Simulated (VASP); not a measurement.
# SiO2 (P1) in VASP: single point with LDA

Aim: the single point of SiO2 with LDA.

Program: VASP 6.6.1. These are calculated values, not measurements. Logs are shortened: lines on timing, memory, paths and dates and some standing lists are left out, and cuts for length are marked.

## 1. The cell of the first run

The typed cell holds 12 atoms: a = 10.058 Å, b = 5.029 Å, c = 5.029 Å, α = 123.66°, β = 123.66°, γ = 83.77°.

## 2. Single point, LDA

Input file INCAR:

```
SYSTEM = SiO2
PREC = Accurate
ENCUT = 520
EDIFF = 1E-7
ISMEAR = 0
SIGMA = 0.02
LREAL = .False.
LASPH = .True.
NELM = 80
ALGO = Normal
ISIF = 2
LWAVE = .False.
LCHARG = .False.
GGA = CA
NBANDS = 44
```

Input file KPOINTS:

```
Automatic mesh
0
Gamma
  6 6 6
  0 0 0
```

Input file POSCAR:

```
SiO2
1.0
   -4.7481000000      4.7481000000      7.4880000000
    2.3740500000     -2.3740500000      3.7440000000
    2.3740500000      2.3740500000     -3.7440000000
Si O
4 8
Direct
   -0.0025029422     -0.0111939861     -0.0111156165
    0.5031506442      0.0006253832     -0.0033652454
    0.3717335364      0.2520237810      0.4985505677
    0.8773245093      0.2546760629      0.5005930150
    0.4949060870      0.6171497810      0.8685941128
    0.9975951046      0.6204711077      0.8630359007
    0.1845528095      0.2483552381      0.3760963095
    0.6914677864      0.2475774408      0.3825555089
    0.3772783596      0.1229744998      0.1199909015
    0.8823350410      0.1195383846      0.1442465592
    0.4318490296     -0.0015049581      0.6226544344
    0.9292070240      0.0012984930      0.6136220777
```

Potentials or basis: VASP PAW LDA potentials, release 64 (Si, O).

Run with:

```bash
$ cat potpaw_LDA.64/Si/POTCAR potpaw_LDA.64/O/POTCAR > POTCAR
$ mpirun -np 1 vasp_std > vasp.out
```

OUTCAR:

```text
SYSTEM = SiO2
   PREC = Accurate
   ENCUT = 520
   EDIFF = 1E-7
   ISMEAR = 0
   LREAL = .False.
   LASPH = .True.
   NELM = 80
   ISIF = 2
   GGA = CA

 ion  position               nearest neighbor table
   1  0.997  0.989  0.989-   6 1.59  10 1.63   7 1.64  12 1.65   4 2.96   3 3.02   4 3.03   4 3.05

   2  0.503  0.001  0.997-  11 1.59   9 1.63   8 1.63   5 1.66   3 3.02   4 3.02   3 3.02   3 3.08

   3  0.372  0.252  0.499-   5 1.59   7 1.62  11 1.64   9 1.67   2 3.02   1 3.02   2 3.02   2 3.08

   4  0.877  0.255  0.501-  10 1.56   6 1.58  12 1.60   8 1.62   1 2.96   2 3.02   1 3.03   1 3.05

   5  0.495  0.617  0.869-   3 1.59   2 1.66
   6  0.998  0.620  0.863-   4 1.58   1 1.59
   7  0.185  0.248  0.376-   3 1.62   1 1.64
   8  0.691  0.248  0.383-   4 1.62   2 1.63
   9  0.377  0.123  0.120-   2 1.63   3 1.67
  10  0.882  0.120  0.144-   4 1.56   1 1.63
  11  0.432  0.998  0.623-   2 1.59   3 1.64
  12  0.929  0.001  0.614-   4 1.60   1 1.65

  LATTYP: Found a base centered monoclinic cell.
 ALAT       =     8.8664873321
 B/A-ratio  =     0.5355108311
 C/A-ratio  =     1.0000000000
 COS(beta)  =    -0.4264562996

  Lattice vectors:

 A1 = (   2.3740500000,  -2.3740500000,   3.7440000000)
 A2 = (  -2.3740500000,  -2.3740500000,   3.7440000000)
 A3 = (   0.0000000000,  -4.7481000000,  -7.4880000000)

Analysis of symmetry for initial positions (statically):
=====================================================================
 Subroutine PRICEL returns:
 Original cell was already a primitive cell.

 Routine SETGRP: Setting up the symmetry group for a
 base centered monoclinic supercell.

 Subroutine GETGRP returns: Found  1 space group operations
 (whereof  1 operations were pure point group operations)
 out of a pool of  4 trial point group operations.

The static configuration has the point symmetry C_1 .

Analysis of symmetry for dynamics (positions and initial velocities):
=====================================================================
 Subroutine PRICEL returns:
 Original cell was already a primitive cell.

 Routine SETGRP: Setting up the symmetry group for a
 base centered monoclinic supercell.

 Subroutine GETGRP returns: Found  1 space group operations
 (whereof  1 operations were pure point group operations)
 out of a pool of  4 trial point group operations.

The dynamic configuration has the point symmetry C_1 .

 Subroutine INISYM returns: Found  1 space group operations
 (whereof  1 operations are pure point group operations),
 and found     1 'primitive' translations

----------------------------------------------------------------------------------------

                                     Primitive cell

  volume of cell :     168.8129

  direct lattice vectors                    reciprocal lattice vectors
    -4.748100000  4.748100000  7.488000000     0.000000000  0.105305280  0.066773504
     2.374050000 -2.374050000  3.744000000     0.210610560  0.000000000  0.133547009
     2.374050000  2.374050000 -3.744000000     0.210610560  0.210610560  0.000000000

  length of vectors
    10.057785602  5.028892801  5.028892801     0.124691230  0.249382460  0.297848310

  position of ions in fractional coordinates (direct lattice)
     0.997497058  0.988806014  0.988884384
     0.503150644  0.000625383  0.996634755
     0.371733536  0.252023781  0.498550568
     0.877324509  0.254676063  0.500593015
     0.494906087  0.617149781  0.868594113
     0.997595105  0.620471108  0.863035901
     0.184552809  0.248355238  0.376096309
     0.691467786  0.247577441  0.382555509
     0.377278360  0.122974500  0.119990902
     0.882335041  0.119538385  0.144246559
     0.431849030  0.998495042  0.622654434
     0.929207024  0.001298493  0.613622078

  ion indices of the primitive-cell ions
   primitive index   ion index
                 1           1
                 2           2
                 3           3
                 4           4
                 5           5
                 6           6
                 7           7
                 8           8
                 9           9
                10          10
                11          11
                12          12

----------------------------------------------------------------------------------------

 KPOINTS: Automatic mesh

Automatic generation of k-mesh.
 Grid dimensions read from file:
 generate k-points for:    6    6    6

 Generating k-lattice:

  Cartesian coordinates                     Fractional coordinates (reciprocal lattice)
     0.000000000  0.017550880  0.011128917     0.166666667  0.000000000  0.000000000
     0.035101760  0.000000000  0.022257835     0.000000000  0.166666667  0.000000000
     0.035101760  0.035101760  0.000000000     0.000000000  0.000000000  0.166666667

  Length of vectors
     0.020781872  0.041563743  0.049641385

  Shift w.r.t. Gamma in fractional coordinates (k-lattice)
     0.000000000  0.000000000  0.000000000

 Subroutine IBZKPT returns following result:
 ===========================================

 Found    112 irreducible k-points:

 Following reciprocal coordinates:
            Coordinates               Weight
  0.000000  0.000000  0.000000      1.000000
  0.166667  0.000000  0.000000      2.000000
  0.333333 -0.000000  0.000000      2.000000
  0.500000  0.000000  0.000000      1.000000
  0.000000  0.166667  0.000000      2.000000
 -0.333333  0.000000  0.166667      2.000000
[... 16 lines left out ...]
  0.500000  0.333333  0.000000      2.000000
 -0.166667  0.000000  0.333333      2.000000
 [... further k-points ...]
   k-points           NKPTS =    112   k-points in BZ     NKDIM =    112   number of bands    NBANDS=     44
   number of dos      NEDOS =    301   number of ions     NIONS =     12
   total plane-waves  NPLWV = 128000
   dimension x,y,z NGX =    80 NGY =   40 NGZ =   40
   dimension x,y,z NGXF=   160 NGYF=   80 NGZF=   80
   ions per type =               4   8
   NGX,Y,Z   is equivalent  to a cutoff of  13.22, 13.22, 13.22 a.u.
   NGXF,Y,Z  is equivalent  to a cutoff of  26.45, 26.45, 26.45 a.u.
 SYSTEM =  SiO2
   PREC   = accura    normal or accurate (medium, high low for compatibility)
   ISTART =      0    job   : 0-new  1-cont  2-samecut
   ICHARG =      2    charge: 1-file 2-atom 10-const
   ISPIN  =      1    spin polarized calculation?
   LNONCOLLINEAR =      F non collinear calculations
   LSORBIT =      F    spin-orbit coupling
   LASPH  =      T    aspherical Exc in radial PAW
   ENCUT  =  520.0 eV  38.22 Ry    6.18 a.u.  18.70  9.35  9.35*2*pi/ulx,y,z
   NELM   =     80;   NELMIN=  2; NELMDL= -5     # of ELM steps
   EDIFF  = 0.1E-06   stopping-criterion for ELM
   LREAL  =      F    real-space projection
   EDIFFG = 0.1E-05   stopping-criterion for IOM
   NSW    =      0    number of steps for IOM
   IBRION =     -1    ionic relax: 0-MD 1-quasi-New 2-CG
   NFREE  =      0    steps in history (QN), initial steepest desc. (CG)
   ISIF   =      2    stress and relaxation
   ISYM   =      2    0-nonsym 1-usesym 2-fastsym
   POTIM  = 0.5000    time-step for ionic-motion
   TEBEG  =    0.0;   TEEND  =   0.0 temperature during run
   PSTRESS=    0.0 pullay stress
   NELECT =      64.0000    total number of electrons
   NUPDOWN=      -1.0000    fix difference up-down
   EMIN   =  10.00;   EMAX   =-10.00  energy-range for DOS
   EFERMI =   0.00;   METHOD = LEGACY
   ISMEAR =     0;   SIGMA  =   0.02  broadening in eV -4-tet -1-fermi 0-gaus
   EFERMI_NEDOS =   21; number of points for ismear=-14 and -15
   IALGO  =     38    algorithm
   IMIX   =      4    mixing-type and parameters
     AMIX     =   0.40;   BMIX     =  1.00
     AMIX_MAG =   1.60;   BMIX_MAG =  1.00
  volume/ion in A,a.u.               =      14.07        94.93
  Fermi-wavevector in a.u.,A,eV,Ry     =   1.184858  2.239057 19.101062  1.403888
  Thomas-Fermi vector in A             =   2.321064
   LORBIT       =      0    0 simple, 1 ext, 2 COOP (PROOUT), +10 PAW based schemes
   GGA     = CA    functional components
   LHFCALC =     F    Hartree Fock is set to
   AEXX    =    0.0000 exact exchange contribution
   IVDW    =     0    specifies the selected vdW correction
   LEPSILON=     F    determine dielectric tensor
   LRPA    =     F    only Hartree local field effects (RPA)
 non-spin polarized calculation
 Gauss-broadening in eV      SIGMA  =   0.02
  energy-cutoff  :      520.00
  volume of cell :      168.81
 maximum number of plane-waves:      4579
 NGX is ok and might be reduce to    80
   NGX = 37   NGY = 19   NGZ = 19

 number of electron      64.0000000 magnetization

 Free energy of the ion-electron system (eV)
  ---------------------------------------------------
  ext. energy  EPLUGINS =         0.00000000
  ---------------------------------------------------
  free energy    TOTEN  =      -103.33237957 eV

  energy without entropy =     -103.33237957  energy(sigma->0) =     -103.33237957

 E-fermi :  -0.1157     XC(G=0):  -9.1122

 val. band max:       -0.2485192046   @ k =   0.0000   0.0000   0.0000
 cond. band min:       5.4362012517   @ k =   0.0000   0.0000   0.0000
 fundamental gap:      5.6847204563
 Fermi energy:        -0.1157030612

 k-point     1 :       0.0000    0.0000    0.0000
  band No.  band energies     occupation
      1     -19.3731      2.00000
      2     -18.7822      2.00000
      3     -17.6973      2.00000
      4     -17.4274      2.00000
      5     -17.1289      2.00000
      6     -17.0456      2.00000
[... 36 lines left out ...]
     43      11.0146      0.00000
     44      11.1035      0.00000
[... 1040 lines left out ...]
      4     -17.5746      2.00000
      5     -17.2171      2.00000
      6     -17.1041      2.00000
[... 36 lines left out ...]
     43      10.8361      0.00000
     44      11.0579      0.00000

 [... further k-points ...]

------------------------ aborting loop because EDIFF is reached ----------------------------------------

  FORCE on cell =-STRESS in cart. coord.  units (eV):
  Direction    XX          YY          ZZ          XY          YZ          ZX
  --------------------------------------------------------------------------------------
  -------------------------------------------------------------------------------------
  Total        1.0237036     -0.6950440     -2.1741602      0.0973324      0.0433285      1.3790855
  in kB        9.7158151     -6.5965574    -20.6346247      0.9237670      0.4112245     13.0886909
  external PRESSURE =      -5.8384557 kB  Pullay stress =       0.0000000 kB

 VOLUME and BASIS-vectors are now :
 -----------------------------------------------------------------------------
  energy-cutoff  :      520.00
  volume of cell :      168.81
      direct lattice vectors                 reciprocal lattice vectors
    -4.748100000  4.748100000  7.488000000     0.000000000  0.105305280  0.066773504
     2.374050000 -2.374050000  3.744000000     0.210610560  0.000000000  0.133547009
     2.374050000  2.374050000 -3.744000000     0.210610560  0.210610560  0.000000000

 POSITION                                       TOTAL-FORCE (eV/Angst)
 -----------------------------------------------------------------------------------
     -0.04108      4.73640      7.46896         1.179037     -0.562193      1.159058
     -0.02146      4.75359      0.03853         0.387476      0.722278     -1.323935
      0.01687      2.35029      1.86054        -1.679931     -0.342727      0.144241
     -2.37258      4.74944      5.64869         0.299669     -0.053287     -1.761736
      1.17737      2.94681      2.76445         1.128385     -0.055285      1.241923
     -1.21476      5.31254      6.56183         0.559039      0.450459      0.513118
      0.60620      1.17954      0.90367        -0.805922     -0.435603      0.022267
     -1.78719      3.60360      4.67235        -0.352595     -0.970993     -0.136194
     -1.21454      1.78427      2.83623         1.103390      0.633230     -0.890569
     -3.56318      4.24807      6.51442        -1.927763     -0.916093      1.489716
      1.79823      1.15820      4.64083        -0.143556     -0.493389      0.821820
     -2.95212      5.86565      4.66536         0.252771      2.023604     -1.279708
 -----------------------------------------------------------------------------------
    total drift:                               -0.000095      0.000258      0.000248

  FREE ENERGIE OF THE ION-ELECTRON SYSTEM (eV)
  ---------------------------------------------------
  free  energy   TOTEN  =      -103.3323795661 eV

  energy  without entropy=     -103.3323795661  energy(sigma->0) =     -103.33237957
```

Run time: 16 min. Hardware: 1 thread of Intel Xeon Platinum 8488C (Sapphire Rapids), shared host; peak memory 0.65 GiB.

Results:

```yaml
Free_energy: -103.3324 eV
Pressure: -0.6 GPa
Largest_force: 2.603 eV/Å
Band_gap_on_the_k_mesh: 5.68 eV
```

Forces on the atoms (eV/Å):
```
Si   1.179 -0.562  1.159
Si   0.387  0.722 -1.324
Si  -1.680 -0.343  0.144
Si   0.300 -0.053 -1.762
O    1.128 -0.055  1.242
O    0.559  0.450  0.513
O   -0.806 -0.436  0.022
O   -0.353 -0.971 -0.136
O    1.103  0.633 -0.891
O   -1.928 -0.916  1.490
O   -0.144 -0.493  0.822
O    0.253  2.024 -1.280
```

Stress tensor (GPa, compression positive):
```
 0.97  0.09  1.31
 0.09 -0.66  0.04
 1.31  0.04 -2.06
```

Caveat: forces of over 1 eV/Å act on the atoms, so gaps and moduli don't describe the material at rest.
